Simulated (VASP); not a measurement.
# SnO in VASP: single point with PBE+D3(BJ)

Aim: the single point of SnO with PBE+D3(BJ).

Everything below comes from runs of VASP 6.6.1. Logs are shortened: lines on timing, memory, paths and dates and some standing lists are left out, and cuts for length are marked.

**1. The cell of the first run**

The cell holds a slab with vacuum, 8 atoms: a = 3.820 Å, b = 3.820 Å, c = 22.226 Å, α = 90.00°, β = 90.00°, γ = 90.00°.

**2. Single point, PBE+D3(BJ) (layers slid over each other, then relaxed in part)**

INCAR reads:

```
SYSTEM = SnO
  ALGO = Normal
  DIPOL = 0.5 0.5 0.407
  EDIFF = 1E-6
  ENCUT = 520
  GGA = PE
  GGA_COMPAT = .FALSE.
  IDIPOL = 3
  ISIF = 2
  ISMEAR = 0
  IVDW = 12
  LASPH = .TRUE.
  LCHARG = .FALSE.
  LDIPOL = .TRUE.
  LREAL = .FALSE.
  LWAVE = .FALSE.
  NBANDS = 50
  NELM = 120
  NELMDL = -8
  PREC = Accurate
  SIGMA = 0.05
```

KPOINTS reads:

```
k-points
0
G
  7 7 1
  0 0 0
```

POSCAR reads:

```
SnO
1.0
    3.8201629585      0.0000000000      0.0000000000
    0.0000000000      3.8201629585      0.0000000000
    0.0000000000      0.0000000000     22.2260830948
Sn O
4 4
Direct
    0.7500000000      0.2500000000      0.2024648239
    0.2500000000      0.7500000000      0.3087283388
    0.2500000000      0.9166666667      0.5047651310
    0.7500000000      0.4166666667      0.6110265282
    0.2500000000      0.2500000000      0.2555974731
    0.7500000000      0.7500000000      0.2555982666
    0.7500000000      0.9166666667      0.5578975525
    0.2500000000      0.4166666667      0.5578983435
```

Potentials or basis: VASP PAW PBE potentials, release 64 (Sn_d, O).

Run with:

```
$ cat potpaw_PBE.64/Sn_d/POTCAR potpaw_PBE.64/O/POTCAR > POTCAR
$ mpirun -np 1 vasp_std > vasp.out
```

OUTCAR:

```text
SYSTEM = SnO
   EDIFF = 1E-6
   ENCUT = 520
   GGA = PE
   ISIF = 2
   ISMEAR = 0
   IVDW = 12
   LASPH = .TRUE.
   LREAL = .FALSE.
   NELM = 120
   NELMDL = -8
   PREC = Accurate
 IVDW          = 12

 ion  position               nearest neighbor table
   1  0.750  0.250  0.202-   5 2.25   5 2.25   6 2.25   6 2.25   2 3.59   2 3.59   2 3.59   2 3.59

   2  0.250  0.750  0.309-   6 2.25   6 2.25   5 2.25   5 2.25   1 3.59   1 3.59   1 3.59   1 3.59

   3  0.250  0.917  0.505-   7 2.25   7 2.25   8 2.25   8 2.25   4 3.59   4 3.59   4 3.59   4 3.59

   4  0.750  0.417  0.611-   8 2.25   8 2.25   7 2.25   7 2.25   3 3.59   3 3.59   3 3.59   3 3.59

   5  0.250  0.250  0.256-   2 2.25   2 2.25   1 2.25   1 2.25
   6  0.750  0.750  0.256-   2 2.25   2 2.25   1 2.25   1 2.25
   7  0.750  0.917  0.558-   4 2.25   4 2.25   3 2.25   3 2.25
   8  0.250  0.417  0.558-   4 2.25   4 2.25   3 2.25   3 2.25

  LATTYP: Found a simple tetragonal cell.
 ALAT       =     3.8201629585
 C/A-ratio  =     5.8180981639

  Lattice vectors:

 A1 = (   3.8201629585,   0.0000000000,   0.0000000000)
 A2 = (   0.0000000000,   3.8201629585,   0.0000000000)
 A3 = (   0.0000000000,   0.0000000000,  22.2260830948)

Analysis of symmetry for initial positions (statically):
=====================================================================
 Subroutine PRICEL returns:
 Original cell was already a primitive cell.

 Routine SETGRP: Setting up the symmetry group for a
 simple tetragonal supercell.

 Subroutine GETGRP returns: Found  4 space group operations
 (whereof  1 operations were pure point group operations)
 out of a pool of 16 trial point group operations.

The static configuration has the point symmetry C_1 .
 The point group associated with its full space group is C_2h.

Analysis of symmetry for dynamics (positions and initial velocities):
=====================================================================
 Subroutine PRICEL returns:
 Original cell was already a primitive cell.

 Routine SETGRP: Setting up the symmetry group for a
 simple tetragonal supercell.

 Subroutine GETGRP returns: Found  4 space group operations
 (whereof  1 operations were pure point group operations)
 out of a pool of 16 trial point group operations.

The dynamic configuration has the point symmetry C_1 .
 The point group associated with its full space group is C_2h.

 Subroutine INISYM returns: Found  4 space group operations
 (whereof  1 operations are pure point group operations),
 and found     1 'primitive' translations

----------------------------------------------------------------------------------------

[... 111 lines left out ...]
   EFERMI_NEDOS =   21; number of points for ismear=-14 and -15
   IALGO  =     38    algorithm
   IMIX   =      4    mixing-type and parameters
     AMIX     =   0.40;   BMIX     =  1.00
     AMIX_MAG =   1.60;   BMIX_MAG =  1.00
  volume/ion in A,a.u.               =      40.54       273.61
  Fermi-wavevector in a.u.,A,eV,Ry     =   1.026666  1.940118 14.341132  1.054043
  Thomas-Fermi vector in A             =   2.160571
   LORBIT       =      0    0 simple, 1 ext, 2 COOP (PROOUT), +10 PAW based schemes
   GGA     = PE    functional components
   LHFCALC =     F    Hartree Fock is set to
   AEXX    =    0.0000 exact exchange contribution
   IVDW    =    12    specifies the selected vdW correction
   LEPSILON=     F    determine dielectric tensor
   LRPA    =     F    only Hartree local field effects (RPA)
 non-spin polarized calculation
 Gauss-broadening in eV      SIGMA  =   0.05
  energy-cutoff  :      520.00
  volume of cell :      324.36
 maximum number of plane-waves:      8769
   NGX = 15   NGY = 15   NGZ = 83

 dipolmoment           0.000000      0.000000      0.000061 electrons x Angstroem

 number of electron      79.9999987 magnetization

 dipolmoment           0.000000      0.000000     -0.001370 electrons x Angstroem

 Free energy of the ion-electron system (eV)
  ---------------------------------------------------
  ext. energy  EPLUGINS =         0.00000000
  ---------------------------------------------------
  free energy    TOTEN  =       -45.14462201 eV

  energy without entropy =      -45.14462201  energy(sigma->0) =      -45.14462201

 E-fermi :   0.0554     XC(G=0):  -5.3296

 val. band max:       -0.2198614168   @ k =   0.1429   0.1429   0.0000
 cond. band min:       2.3169155557   @ k =   0.4286   0.0000   0.0000
 fundamental gap:      2.5367769726
 Fermi energy:         0.0554319601

 k-point     1 :       0.0000    0.0000    0.0000
  band No.  band energies     occupation
      1     -21.0513      2.00000
      2     -21.0417      2.00000
      3     -20.6894      2.00000
      4     -20.6799      2.00000
      5     -20.6522      2.00000
      6     -20.6521      2.00000
[... 837 lines left out ...]
     49       6.0443      0.00000
     50       6.0986      0.00000

------------------------ aborting loop because EDIFF is reached ----------------------------------------

 vacuum level on the upper side and lower side of the slab       (xc-potential included)        -0.161        -0.142

 Edisp (eV)   -1.22471

 E8    (eV) :    -0.5412

  FORCE on cell =-STRESS in cart. coord.  units (eV):
  Direction    XX          YY          ZZ          XY          YZ          ZX
  --------------------------------------------------------------------------------------
  -------------------------------------------------------------------------------------
  Total       0.23627     0.25343     0.29341     0.00000     0.16256     0.00000
  in kB       1.16706     1.25180     1.44932     0.00000     0.80297     0.00000
  external pressure =        1.29 kB  Pullay stress =        0.00 kB

 VOLUME and BASIS-vectors are now :
 -----------------------------------------------------------------------------
  energy-cutoff  :      520.00
  volume of cell :      324.36
      direct lattice vectors                 reciprocal lattice vectors
     3.820162959  0.000000000  0.000000000     0.261768938  0.000000000  0.000000000
     0.000000000  3.820162959  0.000000000     0.000000000  0.261768938  0.000000000
     0.000000000  0.000000000 22.226083095     0.000000000  0.000000000  0.044992183

 POSITION                                       TOTAL-FORCE (eV/Angst)
 -----------------------------------------------------------------------------------
      2.86512      0.95504      4.50000         0.000000     -0.003150     -0.096779
      0.95504      2.86512      6.86182         0.000000     -0.016800      0.096779
      0.95504      3.50182     11.21895         0.000000      0.016800     -0.096779
      2.86512      1.59173     13.58073         0.000000      0.003150      0.096779
      0.95504      0.95504      5.68093         0.000000     -0.015490      0.000663
      2.86512      2.86512      5.68095         0.000000      0.005762      0.000643
      2.86512      3.50182     12.39988         0.000000     -0.005762     -0.000643
      0.95504      1.59173     12.39989         0.000000      0.015490     -0.000663
 -----------------------------------------------------------------------------------
    total drift:                                0.000000      0.000044     -0.427735

  FREE ENERGIE OF THE ION-ELECTRON SYSTEM (eV)
  ---------------------------------------------------
  free  energy   TOTEN  =       -46.3693339794 eV

  energy  without entropy=      -46.3693339794  energy(sigma->0) =      -46.36933398

 vacuum level on the upper side and lower side of the slab         4.790         4.810
```

It took 8.2 min on 1 thread of Oxide Virtual Turin-like, shared host; peak memory 0.42 GiB.

What came out:

| Property | Result |
| --- | --- |
| Free energy | -46.3693 eV |
| Largest force | 0.098 eV/Å |
| Band gap on the k mesh | 2.54 eV (least direct gap 2.58 eV) |
| Dispersion energy per atom | -0.153 eV |

Forces on the atoms (eV/Å):
```
Sn   0.000 -0.003 -0.097
Sn   0.000 -0.017  0.097
Sn   0.000  0.017 -0.097
Sn   0.000  0.003  0.097
O    0.000 -0.015  0.001
O    0.000  0.006  0.001
O    0.000 -0.006 -0.001
O    0.000  0.015 -0.001
```

Caveat: the cell differs from its parent crystal (layers slid over each other, then relaxed in part); spin-orbit coupling is left out, which moves the levels of the heavy elements.
